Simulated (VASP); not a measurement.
# Hf3H4 (P3m1) in VASP: single point with PBE

Aim: the single point of Hf3H4 with PBE.

Everything below comes from runs of VASP 6.6.1. Logs are shortened: lines on timing, memory, paths and dates and some standing lists are left out, and cuts for length are marked.

## Step 1: The cell of the first run

Symmetry: P3m1, No. 156, trigonal system. Conventional cell: a = 3.507 Å, b = 3.507 Å, c = 7.907 Å, α = 90.00°, β = 90.00°, γ = 120.00°. Within 3.2 Å of Hf (site symmetry 3m) lie 3 H at 2.37 Å and 6 Hf at 3.15 Å. Within 2.5 Å of Hf (site symmetry 3m) lie 6 H at 1.87 to 2.35 Å. Within 2.5 Å of Hf (site symmetry 3m) lie 3 H at 1.89 Å. Within 2.2 Å of H (site symmetry m) lie 4 H at 1.64 to 1.86 Å and 2 Hf at 1.87 to 1.89 Å. Within 3.1 Å of H (site symmetry 3m) lie 6 Hf at 2.35 to 2.37 Å.

The cell was generated, and may not be a known phase.

## Step 2: Single point, PBE

The input, INCAR:

```
SYSTEM = Hf3H4
ALGO = Normal ; EDIFF = 1E-6
ENCUT = 500 ; GGA = PE
GGA_COMPAT = .FALSE. ; ISIF = 2
ISMEAR = 0 ; LASPH = .TRUE.
LCHARG = .TRUE. ; LELF = .TRUE.
LREAL = .FALSE. ; LVHAR = .TRUE.
LWAVE = .FALSE. ; NBANDS = 26
NELM = 120 ; PREC = Accurate
SIGMA = 0.2
```

The input, KPOINTS:

```
k-points
0
G
  5 5 2
  0 0 0
```

The input, POSCAR:

```
Hf3H4
1.0
    3.5071282012     -0.0000000027      0.0000000000
   -1.7535640983      3.0372621179      0.0000000000
    0.0000000000      0.0000000000      7.9066941054
Hf H
3 4
Direct
    0.3333333333      0.6666666667      0.8865295420
    0.0000000000      0.0000000000      0.5810548803
    0.0000000000      0.0000000000      0.1909535242
    0.1772092403      0.8227907597      0.3879546814
    0.1772092403      0.3544184806      0.3879546814
    0.6455815194      0.8227907597      0.3879546814
    0.6666666667      0.3333333333      0.7317750694
```

Potentials or basis: VASP PAW PBE potentials, release 64 (Hf_pv, H).

The run is started by

```sh
cat potpaw_PBE.64/Hf_pv/POTCAR potpaw_PBE.64/H/POTCAR > POTCAR
mpirun -np 1 vasp_std > vasp.out
```

OUTCAR:

```text
SYSTEM = Hf3H4
   EDIFF = 1E-6
   ENCUT = 500
   GGA = PE
   ISIF = 2
   ISMEAR = 0
   LASPH = .TRUE.
   LREAL = .FALSE.
   NELM = 120
   PREC = Accurate

 ion  position               nearest neighbor table
   1  0.333  0.667  0.887-   7 2.37   7 2.37   7 2.37   3 3.15   3 3.15   3 3.15   2 3.15   2 3.15
                             2 3.15
   2  0.000  0.000  0.581-   6 1.87   5 1.87   4 1.87   7 2.35   7 2.35   7 2.35   3 3.08   1 3.15
                             1 3.15   1 3.15
   3  0.000  0.000  0.191-   6 1.89   5 1.89   4 1.89   2 3.08   1 3.15   1 3.15   1 3.15
   4  0.177  0.823  0.388-   2 1.87   3 1.89
   5  0.177  0.354  0.388-   2 1.87   3 1.89
   6  0.646  0.823  0.388-   2 1.87   3 1.89
   7  0.667  0.333  0.732-   2 2.35   2 2.35   2 2.35   1 2.37   1 2.37   1 2.37

  LATTYP: Found a hexagonal cell.
 ALAT       =     3.5071282012
 C/A-ratio  =     2.2544639522

  Lattice vectors:

 A1 = (   3.5071282012,  -0.0000000027,   0.0000000000)
 A2 = (  -1.7535640983,   3.0372621179,   0.0000000000)
 A3 = (   0.0000000000,   0.0000000000,   7.9066941054)

Analysis of symmetry for initial positions (statically):
=====================================================================
 Subroutine PRICEL returns:
 Original cell was already a primitive cell.

 Routine SETGRP: Setting up the symmetry group for a
 hexagonal supercell.

 Subroutine GETGRP returns: Found  6 space group operations
 (whereof  6 operations were pure point group operations)
 out of a pool of 24 trial point group operations.

The static configuration has the point symmetry C_3v.

Analysis of symmetry for dynamics (positions and initial velocities):
=====================================================================
 Subroutine PRICEL returns:
 Original cell was already a primitive cell.

 Routine SETGRP: Setting up the symmetry group for a
 hexagonal supercell.

 Subroutine GETGRP returns: Found  6 space group operations
 (whereof  6 operations were pure point group operations)
 out of a pool of 24 trial point group operations.

The dynamic configuration has the point symmetry C_3v.

 Subroutine INISYM returns: Found  6 space group operations
 (whereof  6 operations are pure point group operations),
 and found     1 'primitive' translations

----------------------------------------------------------------------------------------

                                     Primitive cell

  volume of cell :      84.2226

  direct lattice vectors                    reciprocal lattice vectors
     3.507128201 -0.000000003  0.000000000     0.285133575  0.164621946  0.000000000
    -1.753564098  3.037262118  0.000000000     0.000000000  0.329243892  0.000000000
     0.000000000  0.000000000  7.906694105     0.000000000  0.000000000  0.126475109

  length of vectors
     3.507128201  3.507128201  7.906694105     0.329243892  0.329243892  0.126475109

  position of ions in fractional coordinates (direct lattice)
     0.333333333  0.666666667  0.886529542
     0.000000000  0.000000000  0.581054880
     0.000000000  0.000000000  0.190953524
     0.177209240  0.822790760  0.387954681
     0.177209240  0.354418481  0.387954681
     0.645581519  0.822790760  0.387954681
     0.666666667  0.333333333  0.731775069

  ion indices of the primitive-cell ions
   primitive index   ion index
                 1           1
                 2           2
                 3           3
                 4           4
                 5           5
                 6           6
                 7           7

----------------------------------------------------------------------------------------

 KPOINTS: k-points

Automatic generation of k-mesh.
 Grid dimensions read from file:
 generate k-points for:    5    5    2

 Generating k-lattice:

  Cartesian coordinates                     Fractional coordinates (reciprocal lattice)
     0.057026715  0.032924389  0.000000000     0.200000000 -0.000000000  0.000000000
     0.000000000  0.065848778  0.000000000     0.000000000  0.200000000  0.000000000
     0.000000000  0.000000000  0.063237555     0.000000000  0.000000000  0.500000000

  Length of vectors
     0.065848778  0.065848778  0.063237555

  Shift w.r.t. Gamma in fractional coordinates (k-lattice)
     0.000000000  0.000000000  0.000000000

 Subroutine IBZKPT returns following result:
 ===========================================

 Found     10 irreducible k-points:

 Following reciprocal coordinates:
            Coordinates               Weight
  0.000000  0.000000  0.000000      1.000000
  0.200000 -0.000000  0.000000      6.000000
  0.400000 -0.000000  0.000000      6.000000
  0.200000  0.200000  0.000000      6.000000
  0.400000  0.200000  0.000000      6.000000
  0.000000  0.000000  0.500000      1.000000
  0.200000 -0.000000  0.500000      6.000000
  0.400000 -0.000000  0.500000      6.000000
  0.200000  0.200000  0.500000      6.000000
  0.400000  0.200000  0.500000      6.000000
   k-points           NKPTS =     10   k-points in BZ     NKDIM =     10   number of bands    NBANDS=     26
   number of dos      NEDOS =    301   number of ions     NIONS =      7
   total plane-waves  NPLWV =  47040
   dimension x,y,z NGX =    28 NGY =   28 NGZ =   60
   dimension x,y,z NGXF=    56 NGYF=   56 NGZF=  120
   ions per type =               3   4
   NGX,Y,Z   is equivalent  to a cutoff of  13.27, 13.27, 12.62 a.u.
   NGXF,Y,Z  is equivalent  to a cutoff of  26.55, 26.55, 25.23 a.u.
 SYSTEM =  Hf3H4
   PREC   = accura    normal or accurate (medium, high low for compatibility)
   ISTART =      0    job   : 0-new  1-cont  2-samecut
   ICHARG =      2    charge: 1-file 2-atom 10-const
   ISPIN  =      1    spin polarized calculation?
   LNONCOLLINEAR =      F non collinear calculations
   LSORBIT =      F    spin-orbit coupling
   LASPH  =      T    aspherical Exc in radial PAW
   ENCUT  =  500.0 eV  36.75 Ry    6.06 a.u.   6.39  6.39 14.42*2*pi/ulx,y,z
   NELM   =    120;   NELMIN=  2; NELMDL= -5     # of ELM steps
   EDIFF  = 0.1E-05   stopping-criterion for ELM
   LREAL  =      F    real-space projection
   EDIFFG = 0.1E-04   stopping-criterion for IOM
   NSW    =      0    number of steps for IOM
   IBRION =     -1    ionic relax: 0-MD 1-quasi-New 2-CG
   NFREE  =      0    steps in history (QN), initial steepest desc. (CG)
   ISIF   =      2    stress and relaxation
   ISYM   =      2    0-nonsym 1-usesym 2-fastsym
   POTIM  = 0.5000    time-step for ionic-motion
   TEBEG  =    0.0;   TEEND  =   0.0 temperature during run
   PSTRESS=    0.0 pullay stress
   NELECT =      34.0000    total number of electrons
   NUPDOWN=      -1.0000    fix difference up-down
   EMIN   =  10.00;   EMAX   =-10.00  energy-range for DOS
   EFERMI =   0.00;   METHOD = LEGACY
   ISMEAR =     0;   SIGMA  =   0.20  broadening in eV -4-tet -1-fermi 0-gaus
   EFERMI_NEDOS =   21; number of points for ismear=-14 and -15
   IALGO  =     38    algorithm
   IMIX   =      4    mixing-type and parameters
     AMIX     =   0.40;   BMIX     =  1.00
     AMIX_MAG =   1.60;   BMIX_MAG =  1.00
  volume/ion in A,a.u.               =      12.03        81.19
  Fermi-wavevector in a.u.,A,eV,Ry     =   1.209924  2.286425 19.917796  1.463917
  Thomas-Fermi vector in A             =   2.345487
   LORBIT       =      0    0 simple, 1 ext, 2 COOP (PROOUT), +10 PAW based schemes
   GGA     = PE    functional components
   LHFCALC =     F    Hartree Fock is set to
   AEXX    =    0.0000 exact exchange contribution
   IVDW    =     0    specifies the selected vdW correction
   LEPSILON=     F    determine dielectric tensor
   LRPA    =     F    only Hartree local field effects (RPA)
 non-spin polarized calculation
 Gauss-broadening in eV      SIGMA  =   0.20
  energy-cutoff  :      500.00
  volume of cell :       84.22
 maximum number of plane-waves:      2164
 NGX is ok and might be reduce to    28

 number of electron      33.9999999 magnetization

 Free energy of the ion-electron system (eV)
  ---------------------------------------------------
  ext. energy  EPLUGINS =         0.00000000
  ---------------------------------------------------
  free energy    TOTEN  =       -42.41343147 eV

  energy without entropy =      -42.36404898  energy(sigma->0) =      -42.38874023

 E-fermi :   3.9558     XC(G=0): -10.8057

 val. band max:        3.9457712391   @ k =   0.2000  -0.0000   0.0000
 cond. band min:       4.0965022955   @ k =   0.2000   0.2000   0.0000
 fundamental gap:      0.1507310564
 Fermi energy:         3.9558181367

 k-point     1 :       0.0000    0.0000    0.0000
  band No.  band energies     occupation
      1     -27.0888      2.00000
      2     -26.9056      2.00000
      3     -26.9056      2.00000
      4     -26.7456      2.00000
      5     -26.6386      2.00000
      6     -26.6386      2.00000
[... 18 lines left out ...]
     25       6.6699      0.00000
     26       8.3910      0.00000

 k-point     2 :       0.2000   -0.0000    0.0000
  band No.  band energies     occupation
      1     -27.0740      2.00000
      2     -27.0158      2.00000
      3     -26.9291      2.00000
      4     -26.7150      2.00000
      5     -26.6916      2.00000
      6     -26.6545      2.00000
[... 18 lines left out ...]
     25       6.9400      0.00000
     26       9.2981      0.00000

 k-point     3 :       0.4000   -0.0000    0.0000
  band No.  band energies     occupation
      1     -27.1599      2.00000
      2     -27.0692      2.00000
      3     -26.9665      2.00000
      4     -26.8139      2.00000
      5     -26.6802      2.00000
      6     -26.6534      2.00000
[... 166 lines left out ...]
 k-point     9 :       0.2000    0.2000    0.5000
  band No.  band energies     occupation
      1     -27.0920      2.00000
      2     -27.0806      2.00000
      3     -26.9849      2.00000
      4     -26.7790      2.00000
      5     -26.7047      2.00000
      6     -26.6626      2.00000
[... 18 lines left out ...]
     25       8.3610      0.00000
     26       8.4871      0.00000

 k-point    10 :       0.4000    0.2000    0.5000
  band No.  band energies     occupation
      1     -27.1326      2.00000
      2     -27.0721      2.00000
      3     -27.0285      2.00000
      4     -26.7941      2.00000
      5     -26.7317      2.00000
      6     -26.6914      2.00000
[... 18 lines left out ...]
     25       8.6909      0.00000
     26       8.9762      0.00000

------------------------ aborting loop because EDIFF is reached ----------------------------------------

  FORCE on cell =-STRESS in cart. coord.  units (eV):
  Direction    XX          YY          ZZ          XY          YZ          ZX
  --------------------------------------------------------------------------------------
  -------------------------------------------------------------------------------------
  Total       -0.2853123     -0.2853123     -0.2479932      0.0000000      0.0000000     -0.0000000
  in kB       -5.4275295     -5.4275295     -4.7176045      0.0000000      0.0000000     -0.0000000
  external PRESSURE =      -5.1908879 kB  Pullay stress =       0.0000000 kB

 VOLUME and BASIS-vectors are now :
 -----------------------------------------------------------------------------
  energy-cutoff  :      500.00
  volume of cell :       84.22
      direct lattice vectors                 reciprocal lattice vectors
     3.507128201 -0.000000003  0.000000000     0.285133575  0.164621946  0.000000000
    -1.753564098  3.037262118  0.000000000     0.000000000  0.329243892  0.000000000
     0.000000000  0.000000000  7.906694105     0.000000000  0.000000000  0.126475109

 POSITION                                       TOTAL-FORCE (eV/Angst)
 -----------------------------------------------------------------------------------
      0.00000      2.02484      7.00952         0.000000     -0.000000     -0.005068
      0.00000      0.00000      4.59422         0.000000     -0.000000      0.001036
      0.00000      0.00000      1.50981         0.000000     -0.000000      0.054110
     -0.82132      2.49903      3.06744        -0.006129      0.003539     -0.017473
      0.00000      1.07646      3.06744        -0.000000     -0.007077     -0.017473
      0.82132      2.49903      3.06744         0.006129      0.003539     -0.017473
      1.75356      1.01242      5.78592         0.000000     -0.000000      0.002342
 -----------------------------------------------------------------------------------
    total drift:                                0.000000     -0.000000      0.000032

  FREE ENERGIE OF THE ION-ELECTRON SYSTEM (eV)
  ---------------------------------------------------
  free  energy   TOTEN  =       -42.4134314744 eV

  energy  without entropy=      -42.3640489834  energy(sigma->0) =      -42.38874023
```

It used 41 s of CPU time on 1 thread of Intel(R) Xeon(R) Processor (Emerald Rapids), on a shared host.

Results:

- Free energy: -42.4134 eV
- Pressure: -0.5 GPa
- Largest force: 0.054 eV/Å
- Band gap on the k mesh: zero (bands 17 and 18 overlap by 0.82 eV)

Forces in eV/Å, atoms in the order of the input:
```
Hf   0.000  0.000 -0.005
Hf   0.000  0.000  0.001
Hf   0.000  0.000  0.054
H   -0.006  0.004 -0.017
H    0.000 -0.007 -0.017
H    0.006  0.004 -0.017
H    0.000  0.000  0.002
```

Levels at points of the mesh, in eV from the Fermi level:
| k point | band 15 | band 16 | band 17 | band 18 | band 19 | band 20 |
| --- | --- | --- | --- | --- | --- | --- |
| (0.00, 0.00, 0.00) | -1.32 | 0.57 | 0.70 | 0.70 | 1.07 | 1.07 |
| (0.00, 0.00, 0.50) | -1.17 | -0.21 | 0.38 | 0.38 | 0.60 | 0.60 |

Caveat: the k points lie up to 0.41 Å⁻¹ apart, too coarse for converged energies and pressures of a metal; spin-orbit coupling is left out, which moves the levels of the heavy elements.

The gap in the log of VASP goes by the Fermi energy; the results here count the filled bands.